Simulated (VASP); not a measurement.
**Ta4N3: single point with PBEsol**

Ta4N3, a slab with vacuum:

```xyz
7
Lattice="2.9261 0.0000 0.0000 -1.4631 2.5341 0.0000 0.0000 0.0000 29.6040" Properties=species:S:1:pos:R:3 pbc="T T T"
Ta    0.0000    0.0000    6.0000
Ta    0.0000    0.0000    8.8591
Ta    0.0000    0.0000   11.7382
Ta    0.0000    0.0000   14.6067
N     0.0000    1.6894    7.4529
N     0.0000    1.6894   10.3006
N     0.0000    1.6894   13.1556
```

| Quantity | Value |
| --- | --- |
| Program | VASP 6.6.1 |
| Task | single point |
| Functional | PBEsol |
| Potentials or basis | VASP PAW PBE potentials, release 64 (Ta_pv, N) |
| Cutoff | 520 eV |
| k mesh | 21 × 21 × 1 |
| Occupations | methfessel-paxton, width 0.1 eV |
| Spin | no spin polarisation |
| Dipole correction | yes |
| Further INCAR settings | ALGO = Normal; EDIFF = 1e-06; NBANDS = 38; NELMDL = -8 |

The largest force is 0.179 eV/Å and the band gap on the k mesh is zero (an odd number of electrons rules out a gap without spin polarisation).

Forces on the atoms (eV/Å):
```
Ta   0.000  0.000 -0.019
Ta   0.000  0.000  0.025
Ta   0.000  0.000  0.179
Ta   0.000  0.000 -0.054
N    0.000  0.000 -0.050
N    0.000  0.000 -0.026
N    0.000  0.000 -0.054
```

Levels at points of the mesh, in eV from the Fermi level:
```csv
k point,band 26,band 27,band 28,band 29,band 30,band 31,band 32,band 33,band 34,band 35
"(0.00, 0.00, 0.00)",-1.54,-1.11,-0.91,0.26,0.26,0.54,0.65,0.65,1.27,1.27
```

Run time: 21 min on 1 thread of Oxide Virtual Turin-like Processor, with other jobs on the host, peak memory 0.51 GiB.

Caveat: the PAW data sets were made with another functional, which shifts forces and pressure a little; spin-orbit coupling is left out, which moves the levels of the heavy elements; an odd number of electrons without spin polarisation forces a metal; a magnetic or distorted state may lie lower.
